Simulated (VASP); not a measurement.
A run of VASP 6.6.1 is set up as follows.

INCAR

```
PREC     = Accurate       # precision mode
ENCUT    = 520            # plane-wave cutoff, eV
EDIFF    = 1E-7           # SCF threshold, eV
ISMEAR   = 0              # smearing method
SIGMA    = 0.1            # smearing width, eV
LREAL    = F              # projectors in reciprocal space
LASPH    = T              # aspherical terms in the spheres
NELM     = 150            # most SCF steps
ALGO     = Normal         # electronic algorithm
ISIF     = 2              # what is computed and relaxed
LWAVE    = F              # write WAVECAR
LCHARG   = F              # write CHGCAR
ISPIN    = 2              # spin polarisation
MAGMOM   = 0.75 0 0 0 -0.15 -0.15 # initial moments
LORBIT   = 11             # projections on sites
LMAXMIX  = 4              # l up to which the mixer works
GGA      = PE             # functional
NBANDS   = 38             # bands
```

KPOINTS

```
Automatic mesh
0
Gamma
  6 6 4
```

File POSCAR:

```
NbInSe4
1.0
    5.0302491634      0.0000000000      0.0000000000
   -2.5151245817      4.3563235629      0.0000000000
    0.0000000000      0.0000000000      5.9990318885
Nb In Se
1 1 4
Direct
    0.0000000000      0.0000000000      0.0000000000
    0.0000000000      0.0000000000      0.5000000000
    0.3333333333      0.6666666667      0.0000000000
    0.6666666667      0.3333333333      0.0000000000
    0.3333333333      0.6666666667      0.5000000000
    0.6666666667      0.3333333333      0.5000000000
```

Potentials or basis: VASP PAW PBE potentials, release 64 (Nb_sv, In_d, Se).

Run with:

```bash
$ cat potpaw_PBE.64/Nb_sv/POTCAR potpaw_PBE.64/In_d/POTCAR potpaw_PBE.64/Se/POTCAR > POTCAR
$ mpirun -np 1 vasp_std > vasp.out
```

Q: Estimate the band gap on the k mesh.

A: Zero (filled and empty bands overlap).

Q: Estimate the pressure.

A: -0.7 GPa.

Stress tensor (GPa, compression positive):
```
-1.36  0.00  0.00
 0.00 -1.36  0.00
 0.00  0.00  0.69
```

Caveat: spin-orbit coupling is left out, which moves the levels of the heavy elements.

Time and hardware: the PBE single point behind this (6 atoms in its input) took 5.2 min of wall time on one MPI rank of Intel Xeon 6975P-C (Granite Rapids). The host was shared with other jobs, which can slow a run.
